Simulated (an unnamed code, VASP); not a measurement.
Two plane-wave programs on W

The input INCAR:

```
  ALGO = Normal
  EDIFF = 1E-6
  ENCUT = 520
  ISIF = 2
  ISMEAR = 1
  LASPH = T
  LCHARG = F
  LREAL = F
  LWAVE = F
  NBANDS = 13
  NELM = 100
  PREC = Accurate
  SIGMA = 0.01
```

The input KPOINTS:

```
k-points
0
Gamma
  14 14 14
```

File POSCAR:

```
W
1.0
   -1.5676867250      1.5676867250      1.5676867250
    1.5676867250     -1.5676867250      1.5676867250
    1.5676867250      1.5676867250     -1.5676867250
W
1
Direct
    0.0000000000      0.0000000000      0.0000000000
```

Input for the unnamed code:

```yaml
crystal:
  lattice:
    - [-1.567686725, 1.567686725, 1.567686725]
    - [1.567686725, -1.567686725, 1.567686725]
    - [1.567686725, 1.567686725, -1.567686725]
  atoms:
    - { symbol: W, position: [0.0, 0.0, 0.0] }
hamiltonian:
  xc: lda
  pseudopotentials:
    kind: paw
    paw:
      W: "pseudopotentials/W.paw"
basis:
  ecutwfc: 420
  fft_grid_basis: typed
kpoints:
  mp_grid: { grid: [14, 14, 14], shift: [0, 0, 0] }
magnetization:
  spin_polarized: false
scf:
  occupations: { method: methfessel_paxton, width: 0.01 }
  lower_state_search: "off"
output:
  stress: true
  write_density: true
  write_potential: true
  elf: true
  volumetric_format: npy
```

Alike in both runs: task single point; functional LDA; k mesh 14 × 14 × 14; occupations methfessel-paxton of order 1, width 0.01 eV; no spin polarisation.

|  | VASP | unnamed code |
| --- | --- | --- |
| version | VASP 6.6.1 | unnamed code |
| potentials or method | VASP PAW LDA potentials, release 64 (W_sv), cutoff 520 eV | plane waves (420 eV) with PAW, scalar-relativistic |
| valence electrons in the cell | 14 | 14 |

The unnamed code gave:

```
pressure (GPa) : -0.1
```

**Question.** What did VASP give for the same quantities?

**Answer.** Pressure (GPa): 1.8.

LDA's correlation is that of Perdew and Zunger in VASP and of Perdew and Wang (1992) in the unnamed code.

Spin-orbit coupling is off throughout.

Time and hardware:

|  | unnamed code | VASP |
| --- | --- | --- |
| wall time | 0.78 s | not given |
| run on | 2 threads | 1 core |
| processor | Arm Neoverse V2 | AMD EPYC 9R45 (Zen 5) |
| launch command | `dft run input.yaml --threads 2 --pin off --max-ram 5120MiB --backend cpu --events-out ev --progress --plain --runs-dir out` | `mpirun -np 1 vasp_std > vasp.out` |

Each run was timed once on a shared host, so it is rough. A run may also have computed things that aren't shown. The unnamed code was a development build. These times show the scale of the cost.
